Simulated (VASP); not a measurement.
A run of VASP 6.6.1:

INCAR

```
SYSTEM = SrSi2Ag2
PREC = Accurate
ENCUT = 520
EDIFF = 1E-7
ISMEAR = 0
SIGMA = 0.1
LREAL = .FALSE.
LASPH = .TRUE.
NELM = 100
ALGO = Fast
ISIF = 2
LWAVE = .FALSE.
LCHARG = .TRUE.
GGA = PS
LELF = .TRUE.
LVHAR = .TRUE.
NBANDS = 28
```

File KPOINTS:

```
regular mesh
0
G
  12 12 12
  0 0 0
```

Contents of POSCAR:

```
SrSi2Ag2
1.0
   -2.0911776765      2.0911776765      5.0783197016
    2.0911776765     -2.0911776765      5.0783197016
    2.0911776765      2.0911776765     -5.0783197016
Sr Si Ag
1 2 2
Direct
    0.0000000000      0.0000000000      0.0000000000
    0.3883595031      0.3883595031      0.0000000000
    0.6116404969      0.6116404969      0.0000000000
    0.7500000000      0.2500000000      0.5000000000
    0.2500000000      0.7500000000      0.5000000000
```

Potentials or basis: VASP PAW PBE potentials, release 64 (Sr_sv, Si, Ag).

Command:

```console
$ cat potpaw_PBE.64/Sr_sv/POTCAR potpaw_PBE.64/Si/POTCAR potpaw_PBE.64/Ag/POTCAR > POTCAR
$ mpirun -np 1 vasp_std > vasp.out
```

Hardware: 1 thread of AMD EPYC 9R45 96-Core Processor (Zen 5) (shared host).

Q: Estimate the wall time of this run.

A: Wall time 12 min on 1 thread of AMD EPYC 9R45 96-Core Processor (Zen 5), with other jobs on the host, peak memory 0.58 GiB. Counts: scf iterations 19, k points 163.
